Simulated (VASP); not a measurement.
# TaN (P6/mmm) in VASP: single point with LDA+U

Aim: the single point of TaN with LDA+U.

Program: VASP 6.6.1. These are calculated values, not measurements. Logs are shortened: lines on timing, memory, paths and dates and some standing lists are left out, and cuts for length are marked.

## 1. The cell of the first run

It takes space group P6/mmm (No. 191, hexagonal). The conventional cell has a = 5.185 Å, b = 5.185 Å, c = 2.908 Å, α = 90.00°, β = 90.00°, γ = 120.00°. Within 3.4 Å of Ta (site symmetry 6/mmm) lie 6 N at 2.59 Å and 14 Ta at 2.91 to 3.33 Å. Within 3.0 Å of Ta (site symmetry -6m2) lie 6 N at 2.09 Å and 5 Ta at 2.91 to 2.99 Å. Within 3.0 Å of N (site symmetry mmm) lie 6 Ta at 2.09 to 2.59 Å and 6 N at 2.59 to 2.91 Å.

## 2. Single point, LDA+U, collinear spin

Input file INCAR:

```
SYSTEM = TaN
PREC = Accurate
ENCUT = 700
EDIFF = 1E-6
ISMEAR = 0
SIGMA = 0.05
LREAL = .FALSE.
LASPH = .TRUE.
NELM = 200
ALGO = Normal
ISIF = 2
LWAVE = .FALSE.
LCHARG = .FALSE.
ISPIN = 2
MAGMOM = 2.39 0.59 0.59 0.1 0.1 0.1
LORBIT = 11
NUPDOWN = 6.6
LMAXMIX = 4
LDAU = .TRUE.
LDAUTYPE = 2
LDAUL = 2 -1
LDAUU = 8 0
LDAUJ = 0 0
LDAUPRINT = 1
NBANDS = 40
GGA_COMPAT = .FALSE.
```

Input file KPOINTS:

```
regular mesh
0
G
  4 4 7
  0 0 0
```

Input file POSCAR:

```
TaN
1.0
    5.1850002000      0.0000000000      0.0000000000
   -2.5925001000      4.4903418900      0.0000000000
    0.0000000000      0.0000000000      2.9080005300
Ta N
3 3
Direct
    0.0000000000      0.0000000000      0.0000000000
    0.3333333333      0.6666666667      0.5000000000
    0.6666666667      0.3333333333      0.5000000000
    0.5000000000      0.0000000000      0.0000000000
    0.5000000000      0.5000000000      0.0000000000
    0.0000000000      0.5000000000      0.0000000000
```

Potentials or basis: VASP PAW LDA potentials, release 64 (Ta_sv_GW, N).

Run with:

```
cat potpaw_LDA.64/Ta_sv_GW/POTCAR potpaw_LDA.64/N/POTCAR > POTCAR
mpirun -np 1 vasp_std > vasp.out
```

OUTCAR:

```text
SYSTEM = TaN
   PREC = Accurate
   ENCUT = 700
   EDIFF = 1E-6
   ISMEAR = 0
   LREAL = .FALSE.
   LASPH = .TRUE.
   NELM = 200
   ISIF = 2
   ISPIN = 2
   LORBIT = 11
   NUPDOWN = 6.6

 ion  position               nearest neighbor table
   1  0.000  0.000  0.000-
   2  0.333  0.667  0.500-   4 2.09   4 2.09   6 2.09   6 2.09   5 2.09   5 2.09   3 2.99   3 2.99
                             3 2.99
   3  0.667  0.333  0.500-   4 2.09   4 2.09   6 2.09   6 2.09   5 2.09   5 2.09   2 2.99   2 2.99
                             2 2.99
   4  0.500  0.000  0.000-   2 2.09   3 2.09   2 2.09   3 2.09
   5  0.500  0.500  0.000-   2 2.09   3 2.09   2 2.09   3 2.09
   6  0.000  0.500  0.000-   2 2.09   3 2.09   2 2.09   3 2.09

  LATTYP: Found a hexagonal cell.
 ALAT       =     5.1850002000
 C/A-ratio  =     0.5608486823

  Lattice vectors:

 A1 = (   5.1850002000,   0.0000000000,   0.0000000000)
 A2 = (  -2.5925001000,   4.4903418900,   0.0000000000)
 A3 = (   0.0000000000,   0.0000000000,   2.9080005300)

Analysis of symmetry for initial positions (statically):
=====================================================================
 Subroutine PRICEL returns:
 Original cell was already a primitive cell.

 Routine SETGRP: Setting up the symmetry group for a
 hexagonal supercell.

 Subroutine GETGRP returns: Found 24 space group operations
 (whereof 24 operations were pure point group operations)
 out of a pool of 24 trial point group operations.

The static configuration has the point symmetry D_6h.

Analysis of symmetry for dynamics (positions and initial velocities):
=====================================================================
 Subroutine PRICEL returns:
 Original cell was already a primitive cell.

 Routine SETGRP: Setting up the symmetry group for a
 hexagonal supercell.

 Subroutine GETGRP returns: Found 24 space group operations
 (whereof 24 operations were pure point group operations)
 out of a pool of 24 trial point group operations.

The dynamic configuration has the point symmetry D_6h.

Analysis of structural, dynamic, and magnetic symmetry:
=====================================================================
 Subroutine PRICEL returns:
 Original cell was already a primitive cell.

 Routine SETGRP: Setting up the symmetry group for a
 hexagonal supercell.

 Subroutine GETGRP returns: Found 24 space group operations
 (whereof 24 operations were pure point group operations)
 out of a pool of 24 trial point group operations.

The overall configuration has the point symmetry D_6h.

 Subroutine INISYM returns: Found 24 space group operations
 (whereof 24 operations are pure point group operations),
 and found     1 'primitive' translations

----------------------------------------------------------------------------------------

                                     Primitive cell

  volume of cell :      67.7053

  direct lattice vectors                    reciprocal lattice vectors
     5.185000200  0.000000000  0.000000000     0.192864023  0.111350096  0.000000000
    -2.592500100  4.490341890  0.000000000     0.000000000  0.222700192  0.000000000
     0.000000000  0.000000000  2.908000530     0.000000000  0.000000000  0.343878892

  length of vectors
     5.185000200  5.185000198  2.908000530     0.222700192  0.222700192  0.343878892

  position of ions in fractional coordinates (direct lattice)
     0.000000000  0.000000000  0.000000000
     0.333333333  0.666666667  0.500000000
     0.666666667  0.333333333  0.500000000
     0.500000000  0.000000000  0.000000000
     0.500000000  0.500000000  0.000000000
     0.000000000  0.500000000  0.000000000

[... 87 lines left out ...]
   EFERMI_NEDOS =   21; number of points for ismear=-14 and -15
   IALGO  =     38    algorithm
   IMIX   =      4    mixing-type and parameters
     AMIX     =   0.40;   BMIX     =  1.00
     AMIX_MAG =   1.60;   BMIX_MAG =  1.00
  volume/ion in A,a.u.               =      11.28        76.15
  Fermi-wavevector in a.u.,A,eV,Ry     =   1.518210  2.869001 31.360909  2.304962
  Thomas-Fermi vector in A             =   2.627361
   LORBIT       =     11    0 simple, 1 ext, 2 COOP (PROOUT), +10 PAW based schemes
 LDA+U is selected, type is set to LDAUTYPE =  2
   angular momentum for each species LDAUL =     2   -1
   U (eV)           for each species LDAUU =   8.0  0.0
   J (eV)           for each species LDAUJ =   0.0  0.0
   GGA     = CA    functional components
   LHFCALC =     F    Hartree Fock is set to
   AEXX    =    0.0000 exact exchange contribution
   IVDW    =     0    specifies the selected vdW correction
   LEPSILON=     F    determine dielectric tensor
   LRPA    =     F    only Hartree local field effects (RPA)
 spin polarized calculation
 Gauss-broadening in eV      SIGMA  =   0.05
  energy-cutoff  :      700.00
  volume of cell :       67.71
 maximum number of plane-waves:      2864
 NGX is ok and might be reduce to    48

atom =   1  type =  1  l = 2

 onsite density matrix

spin component  1
[... 83 lines left out ...]
  o =  0.1018  v =  0.0000  0.0000  0.0000  0.0000  0.0000  1.0000  0.0000  0.0000  0.0000  0.0000      0.0000  0.0000  0.0000  0.0000  0.0000  0.0000  0.0000  0.0000  0.0000  0.0000
  o =  0.1018  v =  0.0000  0.0000  0.0000  0.0000  0.0000  0.0000  0.0000 -0.0000 -0.0000 -1.0000      0.0000  0.0000  0.0000  0.0000  0.0000  0.0000  0.0000  0.0000  0.0000  0.0000
  o =  0.1071  v =  0.0000  0.0000  0.0000  0.0000  0.0000  0.0000 -0.0000 -1.0000 -0.0000  0.0000      0.0000  0.0000  0.0000  0.0000  0.0000  0.0000  0.0000  0.0000  0.0000  0.0000
  o =  0.2026  v =  0.0000  0.0000  0.0000  0.0000  0.0000  0.0000 -1.0000  0.0000  0.0000 -0.0000      0.0000  0.0000  0.0000  0.0000  0.0000  0.0000  0.0000  0.0000  0.0000  0.0000
  o =  0.2026  v =  0.0000  0.0000  0.0000  0.0000  0.0000  0.0000 -0.0000 -0.0000 -1.0000 -0.0000      0.0000  0.0000  0.0000  0.0000  0.0000  0.0000  0.0000  0.0000  0.0000  0.0000
  o =  0.2179  v =  0.0000 -1.0000 -0.0000  0.0000 -0.0000  0.0000  0.0000  0.0000  0.0000  0.0000      0.0000  0.0000  0.0000  0.0000  0.0000  0.0000  0.0000  0.0000  0.0000  0.0000
  o =  0.2179  v =  0.0000  0.0000 -0.0000  1.0000  0.0000  0.0000  0.0000  0.0000  0.0000  0.0000      0.0000  0.0000  0.0000  0.0000  0.0000  0.0000  0.0000  0.0000  0.0000  0.0000
  o =  0.3739  v =  0.0000 -0.0000  1.0000  0.0000  0.0000  0.0000  0.0000  0.0000  0.0000  0.0000      0.0000  0.0000  0.0000  0.0000  0.0000  0.0000  0.0000  0.0000  0.0000  0.0000
  o =  0.3831  v =  0.0000 -0.0000 -0.0000 -0.0000  1.0000  0.0000  0.0000  0.0000  0.0000  0.0000      0.0000  0.0000  0.0000  0.0000  0.0000  0.0000  0.0000  0.0000  0.0000  0.0000
  o =  0.3831  v =  1.0000  0.0000  0.0000  0.0000  0.0000  0.0000  0.0000  0.0000  0.0000  0.0000      0.0000  0.0000  0.0000  0.0000  0.0000  0.0000  0.0000  0.0000  0.0000  0.0000

 number of electron      54.0000000 magnetization       6.6000172

 Free energy of the ion-electron system (eV)
  ---------------------------------------------------
  ext. energy  EPLUGINS =         0.00000000
  ---------------------------------------------------
  free energy    TOTEN  =       -50.90131269 eV

  energy without entropy =      -50.89773312  energy(sigma->0) =      -50.89952291

 E-fermi :   9.7105     XC(G=0): -13.5589

 val. band max:       14.3827819456   @ k =   0.2500   0.2500   0.0000
 cond. band min:       9.8346770941   @ k =   0.2500   0.2500   0.0000
 fundamental gap:     -4.5481048516
 Fermi energy:        14.4580372071

 spin component 1

 k-point     1 :       0.0000    0.0000    0.0000
  band No.  band energies     occupation
      1     -57.0416      1.00000
      2     -56.9915      1.00000
      3     -56.4743      1.00000
      4     -24.2291      1.00000
      5     -24.2291      1.00000
      6     -23.8086      1.00000
[... 661 lines left out ...]
     38      19.0896      0.00000
     39      19.9553      0.00000
 Fermi energy:         9.7105318814

 spin component 2

 k-point     1 :       0.0000    0.0000    0.0000
  band No.  band energies     occupation
      1     -56.6641      1.00000
      2     -56.6155      1.00000
      3     -55.5436      1.00000
      4     -23.6706      1.00000
      5     -23.6706      1.00000
      6     -23.2793      1.00000
[... 661 lines left out ...]
     38      20.0007      0.00000
     39      20.8011      0.00000
 [bands above 39 left out]

------------------------ aborting loop because EDIFF is reached ----------------------------------------

  FORCE on cell =-STRESS in cart. coord.  units (eV):
  Direction    XX          YY          ZZ          XY          YZ          ZX
  --------------------------------------------------------------------------------------
  -------------------------------------------------------------------------------------
  Total       17.7168228     17.7168228     25.9008209      0.0000000      0.0000000     -0.0000000
  in kB      419.2506622    419.2506619    612.9166840      0.0000000      0.0000000     -0.0000000
  external PRESSURE =     483.8060027 kB  Pullay stress =       0.0000000 kB

 VOLUME and BASIS-vectors are now :
 -----------------------------------------------------------------------------
  energy-cutoff  :      700.00
  volume of cell :       67.71
      direct lattice vectors                 reciprocal lattice vectors
     5.185000200  0.000000000  0.000000000     0.192864023  0.111350096  0.000000000
    -2.592500100  4.490341890  0.000000000     0.000000000  0.222700192  0.000000000
     0.000000000  0.000000000  2.908000530     0.000000000  0.000000000  0.343878892

 POSITION                                       TOTAL-FORCE (eV/Angst)
 -----------------------------------------------------------------------------------
      0.00000      0.00000      0.00000        -0.000000      0.000000      0.000000
     -0.00000      2.99356      1.45400         0.000000     -0.000000      0.000000
      2.59250      1.49678      1.45400        -0.000000      0.000000      0.000000
      2.59250      0.00000      0.00000        -0.000000      0.000000      0.000000
      1.29625      2.24517      0.00000        -0.000000      0.000000      0.000000
     -1.29625      2.24517      0.00000        -0.000000      0.000000      0.000000
 -----------------------------------------------------------------------------------
    total drift:                               -0.000000      0.000000     -0.000000

  FREE ENERGIE OF THE ION-ELECTRON SYSTEM (eV)
  ---------------------------------------------------
  free  energy   TOTEN  =       -50.9013126913 eV

  energy  without entropy=      -50.8977331190  energy(sigma->0) =      -50.89952291

 total charge

# of ion       s       p       d       f       tot
--------------------------------------------------
    1        3.074   5.994   2.384   0.045  11.497
    2        3.257   6.086   2.246   0.191  11.781
    3        3.257   6.086   2.246   0.191  11.781
    4        1.252   2.552   0.000   0.000   3.804
    5        1.252   2.552   0.000   0.000   3.804
    6        1.252   2.552   0.000   0.000   3.804
--------------------------------------------------
tot         13.344  25.823   6.876   0.427  46.471

 magnetization (x)

# of ion       s       p       d       f       tot
--------------------------------------------------
    1        0.376   0.031   2.133   0.024   2.563
    2        0.062   0.008   0.849   0.040   0.959
    3        0.062   0.008   0.849   0.040   0.959
    4        0.017   0.160   0.000   0.000   0.177
    5        0.017   0.160   0.000   0.000   0.177
    6        0.017   0.160   0.000   0.000   0.177
--------------------------------------------------
tot          0.550   0.525   3.831   0.104   5.010
```

It took 3.1 min on 1 thread of AMD EPYC 7R13 (Zen 3), shared host; peak memory 0.25 GiB.

What came out:

* Free energy: -50.9013 eV
* Pressure: 48.4 GPa
* Net moment: 6.60 μB per cell
* Site moments: Ta +2.56, +0.96 (each value once); N +0.18 μB
* Valence electrons inside the program's atomic spheres: Ta 11.50, 11.78 (each value once); N 3.80

Eigenvalues of the final occupation matrices:
```csv
site,spin,trace,eigenvalues
site 1 d,1,2.29,0.29 0.29 0.40 0.65 0.65
site 1 d,2,0.13,0.01 0.01 0.02 0.04 0.04
site 2 d,1,1.58,0.22 0.22 0.37 0.38 0.38
site 2 d,2,0.72,0.10 0.10 0.11 0.20 0.20
site 3 d,1,1.58,0.22 0.22 0.37 0.38 0.38
site 3 d,2,0.72,0.10 0.10 0.11 0.20 0.20
```

Caveat: the moment is held away from its start; the stress differs along the axes, from 42 to 61 GPa; spin-orbit coupling is left out, which moves the levels of the heavy elements; the total moment is fixed, so each spin has its own Fermi level and the state may be an excited one.
